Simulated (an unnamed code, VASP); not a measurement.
# Al3Ni5: VASP beside the unnamed code

INCAR

```
  PREC = Accurate
  ENCUT = 520
  EDIFF = 1E-6
  ISMEAR = 0
  SIGMA = 0.15
  LREAL = False
  LASPH = True
  NELM = 80
  ALGO = Fast
  ISIF = 2
  LWAVE = False
  LCHARG = True
  GGA = PS
  LELF = True
  LVHAR = True
  NBANDS = 40
```

Contents of KPOINTS:

```
regular mesh
0
Gamma
  8 8 10
```

Contents of POSCAR:

```
Al3Ni5
1.0
    3.2933322733     -3.6919375996      0.0000000000
    3.2933322733      3.6919375996      0.0000000000
    0.0000000000      0.0000000000      3.7203545688
Al Ni
3 5
Direct
    0.4895952035      0.5104047965      0.0000000000
    0.7802520771      0.2197479229      0.5000000000
    0.2208743195      0.7791256805      0.5000000000
    0.0104306560     -0.0104306560      0.0000000000
   -0.0164395693      0.4862221546      0.0000000000
    0.5137778454      0.0164395693      0.0000000000
    0.2744854956      0.2779891184      0.5000000000
    0.7220108816      0.7255145044      0.5000000000
```

Input for the unnamed code:

```yaml
crystal:
  lattice:
    - [3.2933322733, -3.6919375996, 0.0]
    - [3.2933322733, 3.6919375996, 0.0]
    - [0.0, 0.0, 3.7203545688]
  atoms:
    - { symbol: Al, position: [0.4895952035, 0.5104047965, 0.0] }
    - { symbol: Al, position: [0.7802520771, 0.2197479229, 0.5] }
    - { symbol: Al, position: [0.2208743195, 0.7791256805, 0.5] }
    - { symbol: Ni, position: [0.010430656, -0.010430656, 0.0] }
    - { symbol: Ni, position: [-0.0164395693, 0.4862221546, 0.0] }
    - { symbol: Ni, position: [0.5137778454, 0.0164395693, 0.0] }
    - { symbol: Ni, position: [0.2744854956, 0.2779891184, 0.5] }
    - { symbol: Ni, position: [0.7220108816, 0.7255145044, 0.5] }
basis:
  ecutwfc: 420
kpoints:
  mp_grid: { grid: [8, 8, 10] }
hamiltonian:
  xc: pbesol
scf:
  occupations: { method: gaussian, width: 0.15 }
output:
  forces: true
  stress: true
  eigenvalues: true
  write_density: true
  write_potential: true
  elf: true
  volumetric_format: npy
```

Change from the starting cell: mode 4 (125.4 1/cm) frozen in, largest displacement -0.100 Å.

Alike in both runs: task single point; functional PBEsol; k mesh 8 × 8 × 10; occupations gaussian, width 0.15 eV; no spin polarisation.

|  | VASP | unnamed code |
| --- | --- | --- |
| version | VASP 6.6.1 | unnamed code |
| potentials or method | VASP PAW PBE potentials, release 64 (Al, Ni) | scalar-relativistic, plane waves, PAW |
| plane-wave cutoff (eV) | 520 | 420 |
| valence electrons in the cell | 59 | 99 |

```csv
,VASP,unnamed code,unnamed code less VASP
gap on the k mesh at the Fermi level (eV),none,none,-
pressure (GPa),0.4,0.2,-0.19
"traceless stress, the component that is largest in VASP (GPa)",0.75,0.64,-0.115
rms of the force components (eV/Å),0.119,0.118,-0.0012
```

VASP's potentials were made for PBE, not for PBEsol. Atom by atom the forces differ by 0.003 eV/Å (rms over components). A gap of «none» marks a metal or a gap that the smearing closes. With one functional, cell and mesh, what is left measures potentials, basis and numerics. VASP's potentials hold 59 valence electrons a cell and the unnamed code's 99, so a difference there can come from the potentials and not from the codes.

Time and hardware:

|  | VASP | unnamed code |
| --- | --- | --- |
| wall time | not given | 30 s |
| run on | 1 core | 2 threads |
| processor | Intel Xeon 8259CL | Intel Xeon Platinum 8488C (Sapphire Rapids) |
| launch command | `mpirun -np 1 vasp_std > vasp.out` | `dft run input.yaml --threads 2 --pin off --max-ram 5120MiB --backend cpu --events-out ev --progress --plain --runs-dir out` |

Each time is that of a single run on a host shared with other jobs, which can slow it. A time includes anything else that the run computed. The unnamed code was a development build.
